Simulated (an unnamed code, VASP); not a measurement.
## Two plane-wave programs on KZnF3

```
CELL_PARAMETERS angstrom
4.12753 0.00000 0.00000
0.00000 4.12753 0.00000
0.00000 0.00000 4.12753
ATOMIC_POSITIONS crystal
K 0.00000 0.00000 0.00000
Zn 0.50000 0.50000 0.50000
F 0.50000 0.50000 0.00000
F 0.00000 0.50000 0.50000
F 0.50000 0.00000 0.50000
```

Alike in both runs: task electric field gradients; functional PBE; k mesh 6 × 6 × 6; occupations gaussian, width 0.05 eV; no spin polarisation.

|  | VASP | unnamed code |
| --- | --- | --- |
| version | VASP 6.6.1 | unnamed code |
| potentials or method | VASP PAW PBE potentials, release 64 (K_sv, Zn, F) | scalar-relativistic, plane waves, PAW |
| plane-wave cutoff (eV) | 520 | 420 |
| valence electrons in the cell | 42 | 42 |

```tsv
	VASP	unnamed code	unnamed code less VASP
gap on the k mesh at the Fermi level (eV)	3.65	3.71	+0.062
least direct gap on the mesh (eV)	5.19	5.22	+0.036
pressure (GPa)	0.2	0.0	-0.23
size of Vzz on the site where it differs most (V/Å²)	104.3	105.4	+1.11
```

How long it took:

- unnamed code: 5.9 s of wall time on 1 thread of an AMD EPYC (Zen 3), started by `dft run input.yaml --threads 1 --pin off --max-ram 2560MiB --backend cpu --events-out ev --progress --plain --runs-dir out`.

Each run was timed once on a shared host, so it is rough. A time includes anything else that the run computed. The unnamed code was a development build.
